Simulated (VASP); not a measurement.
The system is Li2O.

```
CELL_PARAMETERS angstrom
0.00000 2.34989 2.34989
2.34989 0.00000 2.34989
2.34989 2.34989 0.00000
ATOMIC_POSITIONS crystal
O 0.00000 0.00000 0.00000
Li 0.25000 0.25000 0.25000
Li 0.75000 0.75000 0.75000
```

| Property | Result |
| --- | --- |
| Program | VASP 6.6.1 |
| Task | relaxation of cell and atoms |
| Functional | r2SCAN |
| Potentials or basis | VASP PAW PBE potentials, release 64 (O, Li_sv) |
| Cutoff | 750 eV |
| k mesh | 7 × 7 × 7 |
| Occupations | gaussian, width 0.03 eV |
| Spin | no spin polarisation |

At the start: pressure -7.0 GPa; volume 8.65 Å³/atom.

Problem. Where does the relaxation end?

Solution. Over 6 steps the energy falls by 13.8 meV/atom and the volume is 7.97 Å³/atom (-7.9 %); space group Fm-3m (No. 225, to 0.1 Å) before and after.

The path:
```
step  energy change (eV)  largest force (eV/Å)  pressure (GPa)  volume (Å³)
   1              0.0000                0.0000           -6.95        25.95
   2             -0.0409                0.0000           -2.62        24.57
   3             -0.0441                0.0000            1.11        23.68
   4             -0.0453                0.0000            0.00        23.94
   5             -0.0415                0.0000           -0.14        23.94
   6             -0.0415                0.0000            0.00        23.91
```

Final structure:
```
CELL_PARAMETERS angstrom
0.00000 2.28662 2.28662
2.28662 0.00000 2.28662
2.28662 2.28662 0.00000
ATOMIC_POSITIONS crystal
O 0.00000 0.00000 0.00000
Li 0.25000 0.25000 0.25000
Li 0.75000 0.75000 0.75000
```

Caveat: the PAW data sets were made with another functional, which shifts forces and pressure a little.

Run time: the r2SCAN cell relaxation behind this (3 atoms in its input) took 88 s (wall time) on 4 MPI ranks of Intel Xeon Platinum 8488C (Sapphire Rapids). Command: `mpirun -np 4 vasp_std > vasp.out`. The host was shared with other jobs, which can slow a run.
